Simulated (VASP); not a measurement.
# BP (F-43m) in VASP: single point with r2SCAN

Aim: the single point of BP with r2SCAN.

All numbers are computed with VASP 6.6.1; they aren't measurements. Logs are shortened: lines on timing, memory, paths and dates and some standing lists are left out, and cuts for length are marked.

## (1) The cell of the first run

The structure is cubic, space group F-43m (No. 216). Conventional cell: a = 4.548 Å, b = 4.548 Å, c = 4.548 Å, α = 90.00°, β = 90.00°, γ = 90.00°. Within 2.6 Å of B (site symmetry -43m) lie 4 P at 1.97 Å. P (site symmetry -43m) has 4 B at 1.97 Å within 2.6 Å.

## (2) Single point, r2SCAN

POSCAR reads:

```
BP
1.0
    0.0000000000      2.2740784649      2.2740784649
    2.2740784649      0.0000000000      2.2740784649
    2.2740784649      2.2740784649      0.0000000000
B P
1 1
Direct
    0.0000000000      0.0000000000      0.0000000000
    0.2500000000      0.2500000000      0.2500000000
```

INCAR.step1 reads:

```
SYSTEM = BP
PREC = Accurate ; ENCUT = 550
ISMEAR = 0 ; SIGMA = 0.02
LREAL = .FALSE. ; LASPH = .TRUE.
NELM = 120 ; NBANDS = 11
GGA = PE ; ALGO = Normal
EDIFF = 1E-5 ; LWAVE = .TRUE.
LCHARG = .FALSE. ; GGA_COMPAT = .FALSE.
```

INCAR.step2 reads:

```
SYSTEM = BP
PREC = Accurate ; ENCUT = 550
EDIFF = 1E-6 ; ISMEAR = 0
SIGMA = 0.02 ; LREAL = .FALSE.
LASPH = .TRUE. ; NELM = 120
ALGO = Normal ; ISIF = 2
LWAVE = .FALSE. ; LCHARG = .TRUE.
METAGGA = R2SCAN ; LMIXTAU = .TRUE.
LELF = .TRUE. ; LVHAR = .TRUE.
NBANDS = 11 ; ISTART = 1
GGA_COMPAT = .FALSE.
```

KPOINTS reads:

```
regular mesh
0
G
  10 10 10
  0 0 0
```

Potentials or basis: VASP PAW PBE potentials, release 64 (B, P).

Started as:

```bash
$ cat potpaw_PBE.64/B/POTCAR potpaw_PBE.64/P/POTCAR > POTCAR
$ cp INCAR.step1 INCAR
$ mpirun -np 1 vasp_std > vasp.out
$ cp INCAR.step2 INCAR
$ mpirun -np 1 vasp_std > vasp.out
```

OUTCAR:

```text
SYSTEM = BP
   PREC = Accurate
   ENCUT = 550
   EDIFF = 1E-6
   ISMEAR = 0
   LREAL = .FALSE.
   LASPH = .TRUE.
   NELM = 120
   ISIF = 2
   METAGGA = R2SCAN
   ISTART = 1

 ion  position               nearest neighbor table
   1  0.000  0.000  0.000-   2 1.97   2 1.97   2 1.97   2 1.97
   2  0.250  0.250  0.250-   1 1.97   1 1.97   1 1.97   1 1.97

  LATTYP: Found a face centered cubic cell.
 ALAT       =     4.5481569298

  Lattice vectors:

 A1 = (   0.0000000000,   2.2740784649,   2.2740784649)
 A2 = (   2.2740784649,   0.0000000000,   2.2740784649)
 A3 = (   2.2740784649,   2.2740784649,   0.0000000000)

Analysis of symmetry for initial positions (statically):
=====================================================================
 Subroutine PRICEL returns:
 Original cell was already a primitive cell.

 Routine SETGRP: Setting up the symmetry group for a
 face centered cubic supercell.

 Subroutine GETGRP returns: Found 24 space group operations
 (whereof 24 operations were pure point group operations)
 out of a pool of 48 trial point group operations.

The static configuration has the point symmetry T_d .

Analysis of symmetry for dynamics (positions and initial velocities):
=====================================================================
 Subroutine PRICEL returns:
 Original cell was already a primitive cell.

 Routine SETGRP: Setting up the symmetry group for a
 face centered cubic supercell.

 Subroutine GETGRP returns: Found 24 space group operations
 (whereof 24 operations were pure point group operations)
 out of a pool of 48 trial point group operations.

The dynamic configuration has the point symmetry T_d .

 Subroutine INISYM returns: Found 24 space group operations
 (whereof 24 operations are pure point group operations),
 and found     1 'primitive' translations

----------------------------------------------------------------------------------------

                                     Primitive cell

  volume of cell :      23.5205

  direct lattice vectors                    reciprocal lattice vectors
     0.000000000  2.274078465  2.274078465    -0.219869282  0.219869282  0.219869282
     2.274078465  0.000000000  2.274078465     0.219869282 -0.219869282  0.219869282
     2.274078465  2.274078465  0.000000000     0.219869282  0.219869282 -0.219869282

  length of vectors
     3.216032607  3.216032607  3.216032607     0.380824768  0.380824768  0.380824768

  position of ions in fractional coordinates (direct lattice)
     0.000000000  0.000000000  0.000000000
     0.250000000  0.250000000  0.250000000

  ion indices of the primitive-cell ions
   primitive index   ion index
                 1           1
                 2           2

----------------------------------------------------------------------------------------

 KPOINTS: regular mesh

Automatic generation of k-mesh.
 Grid dimensions read from file:
 generate k-points for:   10   10   10

 Generating k-lattice:

  Cartesian coordinates                     Fractional coordinates (reciprocal lattice)
    -0.021986928  0.021986928  0.021986928     0.100000000  0.000000000  0.000000000
     0.021986928 -0.021986928  0.021986928     0.000000000  0.100000000  0.000000000
     0.021986928  0.021986928 -0.021986928     0.000000000  0.000000000  0.100000000

  Length of vectors
     0.038082477  0.038082477  0.038082477

  Shift w.r.t. Gamma in fractional coordinates (k-lattice)
     0.000000000  0.000000000  0.000000000

 Subroutine IBZKPT returns following result:
 ===========================================

 Found     47 irreducible k-points:

 Following reciprocal coordinates:
            Coordinates               Weight
  0.000000  0.000000  0.000000      1.000000
  0.100000  0.000000  0.000000      8.000000
  0.200000  0.000000  0.000000      8.000000
  0.300000  0.000000  0.000000      8.000000
  0.400000  0.000000  0.000000      8.000000
  0.500000  0.000000  0.000000      4.000000
[... 16 lines left out ...]
  0.300000  0.300000  0.000000      6.000000
  0.400000  0.300000  0.000000     24.000000
 [... further k-points ...]
   k-points           NKPTS =     47   k-points in BZ     NKDIM =     47   number of bands    NBANDS=     11
   number of dos      NEDOS =    301   number of ions     NIONS =      2
   total plane-waves  NPLWV =  21952
   dimension x,y,z NGX =    28 NGY =   28 NGZ =   28
   dimension x,y,z NGXF=    56 NGYF=   56 NGZF=   56
   ions per type =               1   1
   NGX,Y,Z   is equivalent  to a cutoff of  14.47, 14.47, 14.47 a.u.
   NGXF,Y,Z  is equivalent  to a cutoff of  28.95, 28.95, 28.95 a.u.
 SYSTEM =  BP
   PREC   = accura    normal or accurate (medium, high low for compatibility)
   ISTART =      1    job   : 0-new  1-cont  2-samecut
   ICHARG =      0    charge: 1-file 2-atom 10-const
   ISPIN  =      1    spin polarized calculation?
   LNONCOLLINEAR =      F non collinear calculations
   LSORBIT =      F    spin-orbit coupling
   LASPH  =      T    aspherical Exc in radial PAW
   ENCUT  =  550.0 eV  40.42 Ry    6.36 a.u.   6.15  6.15  6.15*2*pi/ulx,y,z
   NELM   =    120;   NELMIN=  2; NELMDL=  0     # of ELM steps
   EDIFF  = 0.1E-05   stopping-criterion for ELM
   LREAL  =      F    real-space projection
   EDIFFG = 0.1E-04   stopping-criterion for IOM
   NSW    =      0    number of steps for IOM
   IBRION =     -1    ionic relax: 0-MD 1-quasi-New 2-CG
   NFREE  =      0    steps in history (QN), initial steepest desc. (CG)
   ISIF   =      2    stress and relaxation
   ISYM   =      2    0-nonsym 1-usesym 2-fastsym
   POTIM  = 0.5000    time-step for ionic-motion
   TEBEG  =    0.0;   TEEND  =   0.0 temperature during run
   PSTRESS=    0.0 pullay stress
   NELECT =       8.0000    total number of electrons
   NUPDOWN=      -1.0000    fix difference up-down
   EMIN   =  10.00;   EMAX   =-10.00  energy-range for DOS
   EFERMI =   0.00;   METHOD = LEGACY
   ISMEAR =     0;   SIGMA  =   0.02  broadening in eV -4-tet -1-fermi 0-gaus
   EFERMI_NEDOS =   21; number of points for ismear=-14 and -15
   IALGO  =     38    algorithm
   IMIX   =      4    mixing-type and parameters
     AMIX     =   0.40;   BMIX     =  1.00
     AMIX_MAG =   1.60;   BMIX_MAG =  1.00
  volume/ion in A,a.u.               =      11.76        79.36
  Fermi-wavevector in a.u.,A,eV,Ry     =   1.142763  2.159508 17.767937  1.305907
  Thomas-Fermi vector in A             =   2.279460
   LORBIT       =      0    0 simple, 1 ext, 2 COOP (PROOUT), +10 PAW based schemes
   METAGGA = R2SCAN    functional components
   LHFCALC =     F    Hartree Fock is set to
   AEXX    =    0.0000 exact exchange contribution
   IVDW    =     0    specifies the selected vdW correction
   LEPSILON=     F    determine dielectric tensor
   LRPA    =     F    only Hartree local field effects (RPA)
 non-spin polarized calculation
 Gauss-broadening in eV      SIGMA  =   0.02
  energy-cutoff  :      550.00
  volume of cell :       23.52
 maximum number of plane-waves:       701
 NGX is ok and might be reduce to    28

 number of electron       8.0000000 magnetization

 Free energy of the ion-electron system (eV)
  ---------------------------------------------------
  ext. energy  EPLUGINS =         0.00000000
  ---------------------------------------------------
  free energy    TOTEN  =       -17.31118764 eV

  energy without entropy =      -17.31118764  energy(sigma->0) =      -17.31118764

 E-fermi :   7.4230     XC(G=0): -11.4705

 val. band max:        7.3087769705   @ k =   0.0000   0.0000   0.0000
 cond. band min:       8.7646713941   @ k =   0.4000   0.4000   0.0000
 fundamental gap:      1.4558944236
 Fermi energy:         7.4229713240

 k-point     1 :       0.0000    0.0000    0.0000
  band No.  band energies     occupation
      1      -8.8882      2.00000
      2       7.3088      2.00000
      3       7.3088      2.00000
      4       7.3088      2.00000
      5      10.9396      0.00000
      6      10.9396      0.00000
      7      10.9396      0.00000
      8      15.2120      0.00000
      9      19.6627      0.00000
     10      19.9375      0.00000
     11      19.9375      0.00000

 k-point     2 :       0.1000    0.0000    0.0000
  band No.  band energies     occupation
      1      -8.6999      2.00000
      2       5.9437      2.00000
      3       6.9989      2.00000
      4       6.9989      2.00000
      5      11.3711      0.00000
      6      11.3711      0.00000
      7      11.4226      0.00000
      8      15.7605      0.00000
      9      19.2674      0.00000
     10      19.2674      0.00000
     11      20.2500      0.00000

 k-point     3 :       0.2000    0.0000    0.0000
  band No.  band energies     occupation
      1      -8.1423      2.00000
      2       3.4905      2.00000
      3       6.4095      2.00000
      4       6.4095      2.00000
      5      11.6588      0.00000
      6      12.1351      0.00000
      7      12.1351      0.00000
      8      17.0296      0.00000
      9      18.6716      0.00000
     10      18.6716      0.00000
     11      21.1086      0.00000

 k-point     4 :       0.3000    0.0000    0.0000
  band No.  band energies     occupation
      1      -7.2471      2.00000
      2       1.0212      2.00000
      3       5.8923      2.00000
      4       5.8923      2.00000
      5      11.5704      0.00000
      6      12.4861      0.00000
      7      12.4861      0.00000
      8      18.0415      0.00000
      9      19.3015      0.00000
     10      19.3015      0.00000
     11      21.3315      0.00000

 k-point     5 :       0.4000    0.0000    0.0000
  band No.  band energies     occupation
      1      -6.1343      2.00000
      2      -1.0899      2.00000
      3       5.5638      2.00000
      4       5.5638      2.00000
      5      11.4517      0.00000
      6      12.4142      0.00000
      7      12.4142      0.00000
      8      18.2458      0.00000
      9      21.1091      0.00000
     10      21.1091      0.00000
     11      22.2958      0.00000
[... 211 lines left out ...]
 k-point    21 :      -0.3000    0.2000    0.0000
  band No.  band energies     occupation
      1      -5.8975      2.00000
      2      -0.0207      2.00000
      3       2.4411      2.00000
      4       5.2865      2.00000
      5      11.5322      0.00000
      6      13.8438      0.00000
      7      14.6818      0.00000
      8      17.3095      0.00000
      9      18.2131      0.00000
     10      20.7844      0.00000
     11      25.2324      0.00000

 k-point    22 :      -0.2000    0.2000    0.0000
  band No.  band energies     occupation
      1      -6.9417      2.00000
      2       1.7859      2.00000
      3       2.9609      2.00000
      4       5.9949      2.00000
      5      12.1360      0.00000
      6      12.9778      0.00000
      7      14.1077      0.00000
      8      16.2401      0.00000
      9      17.2850      0.00000
     10      21.8034      0.00000
     11      24.0548      0.00000

 k-point    23 :       0.3000    0.3000    0.0000
  band No.  band energies     occupation
      1      -6.6754      2.00000
      2       2.2004      2.00000
      3       3.9287      2.00000
      4       3.9287      2.00000
      5       9.0526      0.00000
      6      11.5627      0.00000
      7      16.7566      0.00000
      8      16.7566      0.00000
      9      21.2094      0.00000
     10      22.3263      0.00000
     11      24.8646      0.00000

 k-point    24 :       0.4000    0.3000    0.0000
  band No.  band energies     occupation
      1      -5.8104      2.00000
      2       0.8017      2.00000
      3       3.0780      2.00000
      4       3.6187      2.00000
      5       9.3553      0.00000
      6      11.2597      0.00000
      7      17.4153      0.00000
      8      17.4162      0.00000
      9      22.2656      0.00000
     10      23.2999      0.00000
     11      25.3535      0.00000

 [... further k-points ...]

------------------------ aborting loop because EDIFF is reached ----------------------------------------

  FORCE on cell =-STRESS in cart. coord.  units (eV):
  Direction    XX          YY          ZZ          XY          YZ          ZX
  --------------------------------------------------------------------------------------
  -------------------------------------------------------------------------------------
  Total       -0.2625841     -0.2625841     -0.2625841     -0.0000000      0.0000000      0.0000000
  in kB      -17.8867996    -17.8867996    -17.8867996     -0.0000000      0.0000000      0.0000000
  external PRESSURE =     -17.8867996 kB  Pullay stress =       0.0000000 kB

 VOLUME and BASIS-vectors are now :
 -----------------------------------------------------------------------------
  energy-cutoff  :      550.00
  volume of cell :       23.52
      direct lattice vectors                 reciprocal lattice vectors
     0.000000000  2.274078465  2.274078465    -0.219869282  0.219869282  0.219869282
     2.274078465  0.000000000  2.274078465     0.219869282 -0.219869282  0.219869282
     2.274078465  2.274078465  0.000000000     0.219869282  0.219869282 -0.219869282

 POSITION                                       TOTAL-FORCE (eV/Angst)
 -----------------------------------------------------------------------------------
      0.00000      0.00000      0.00000        -0.000000     -0.000000     -0.000000
      1.13704      1.13704      1.13704         0.000000      0.000000      0.000000
 -----------------------------------------------------------------------------------
    total drift:                               -0.000000     -0.000000     -0.000000

  FREE ENERGIE OF THE ION-ELECTRON SYSTEM (eV)
  ---------------------------------------------------
  free  energy   TOTEN  =       -17.3111876376 eV

  energy  without entropy=      -17.3111876376  energy(sigma->0) =      -17.31118764
```

Run time: 59 s. Hardware: 1 thread of Intel Xeon 8481C, shared host; peak memory 0.16 GiB.

What came out:

```yaml
Free_energy: -17.3112 eV
Pressure: -1.8 GPa
Band_gap_on_the_k_mesh: 1.46 eV (least direct gap 3.63 eV)
```

Levels at points of the mesh, in eV from the valence-band top:
| k point | band 1 | band 2 | band 3 | band 4 | band 5 | band 6 | band 7 | band 8 |
| --- | --- | --- | --- | --- | --- | --- | --- | --- |
| (0.00, 0.00, 0.00) | -16.20 | 0.00 | 0.00 | 0.00 | 3.63 | 3.63 | 3.63 | 7.90 |
| (0.50, 0.00, 0.00) | -12.73 | -9.45 | -1.86 | -1.86 | 4.10 | 5.03 | 5.03 | 10.89 |
| (0.50, 0.50, 0.00) | -11.07 | -9.09 | -4.32 | -4.32 | 1.55 | 1.92 | 13.00 | 13.00 |

Caveat: the PAW data sets were made with another functional, which shifts forces and pressure a little.
